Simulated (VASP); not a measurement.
Set up this calculation in VASP 6.6.1, as the native input.

```yaml
Task: single point
Functional: PBE
Potentials_or_basis: VASP PAW PBE potentials, release 64 (B, N)
Cutoff: 520 eV
k_mesh: 1 × 1 × 1
Occupations: gaussian, width 0.05 eV
Spin: collinear spin
Dipole_correction: no
Further_INCAR_settings: LREAL = Auto; ALGO = Normal; EDIFF = 1e-06; NBANDS = 92; NELMDL = -8
```

The structure of B17N16 lies in POSCAR:

```
B17N16
1.0
   10.0400000000      0.0000000000      0.0000000000
   -5.0200000000      8.6948950000      0.0000000000
    0.0000000000      0.0000000000     12.0000000000
B N
17 16
Direct
    0.0027605532      0.0009091542      0.0767662500
   -0.0017885837      0.2482640676      0.0869882500
    0.0043527710      0.5033842272      0.0847347500
    0.0032822012      0.7517038446      0.0756747500
    0.2534990315      0.0009958717      0.0763120833
    0.2546628476      0.2482601573      0.0869931667
    0.2570936945      0.5095523293      0.1165204167
    0.2529322124      0.7519723930      0.0823000833
    0.5030071008      0.0014040423      0.0795180000
    0.5035006364      0.2515363325      0.0810240833
    0.5036534200      0.5033887126      0.0847375000
    0.5036605981      0.7519805587      0.0822918333
    0.7521124758      0.0010010472      0.0762987500
    0.7526434384      0.2515366776      0.0810158333
    0.7532628172      0.5019083037      0.0779078333
    0.7530388294      0.7517061448      0.0756688333
    0.1935782285      0.3825395246      0.2333704167
    0.1697918280      0.0842535764      0.0773291667
    0.1674768502      0.3303646565      0.1039538333
    0.1692079016      0.5870632135      0.0902910000
    0.1698063242      0.8353184254      0.0755242500
    0.4200013331      0.0852496781      0.0786295000
    0.4196017298      0.3349164078      0.0857908333
    0.4224804919      0.5870733344      0.0902865000
    0.4200663277      0.8355183128      0.0824700833
    0.6698586307      0.0852493331      0.0786197500
    0.6698168147      0.3350278526      0.0801548333
    0.6699537037      0.5850460529      0.0771875000
    0.6701304372      0.8353230258      0.0755115833
    0.9190783100      0.0842562216      0.0773168333
    0.9199160969      0.3349100823      0.0857785833
    0.9197104488      0.5850434077      0.0771865833
    0.9198216582      0.8350261849      0.0750120833
```

The input as run:

INCAR

```
  PREC = Accurate
  ENCUT = 520
  EDIFF = 1E-6
  ISMEAR = 0
  SIGMA = 0.05
  LREAL = Auto
  LASPH = True
  NELM = 200
  ALGO = Normal
  ISIF = 2
  LWAVE = False
  LCHARG = False
  ISPIN = 2
  MAGMOM = 0 0.06 0 0 0 0 0 0 0 0 0 0 0 0 0 0 0.18 0 0 0 0 0 0 0 0 0 0 0 0 0 0 0 0
  LORBIT = 11
  GGA = PE
  NBANDS = 92
  GGA_COMPAT = False
  NELMDL = -8
```

KPOINTS

```
regular mesh
0
Gamma
  1 1 1
```

Potentials or basis: VASP PAW PBE potentials, release 64 (B, N).

Command:

```console
$ cat potpaw_PBE.64/B/POTCAR potpaw_PBE.64/N/POTCAR > POTCAR
$ mpirun -np 1 vasp_gam > vasp.out
```

It gave:

| Item | Value |
| --- | --- |
| Largest force | 0.019 eV/Å |
| Band gap on the k mesh | 1.21 eV |
| Net moment | 1.00 μB per cell |
| Site moments | B +0.00, +0.01, -0.00, +0.13, +0.30 (each value once); N +0.00, +0.03, +0.02, +0.01, -0.00 (each value once) μB |
| Valence electrons inside the program's atomic spheres | B 2.16, 2.15, 2.17, 2.10, 1.61 (each value once); N 4.02, 3.98, 4.01 (each value once) |

Caveat: the k points lie up to 0.72 Å⁻¹ apart.

Run time: 25 min on 1 thread of Intel Xeon 8259CL, on a shared host, peak memory 1.4 GiB.
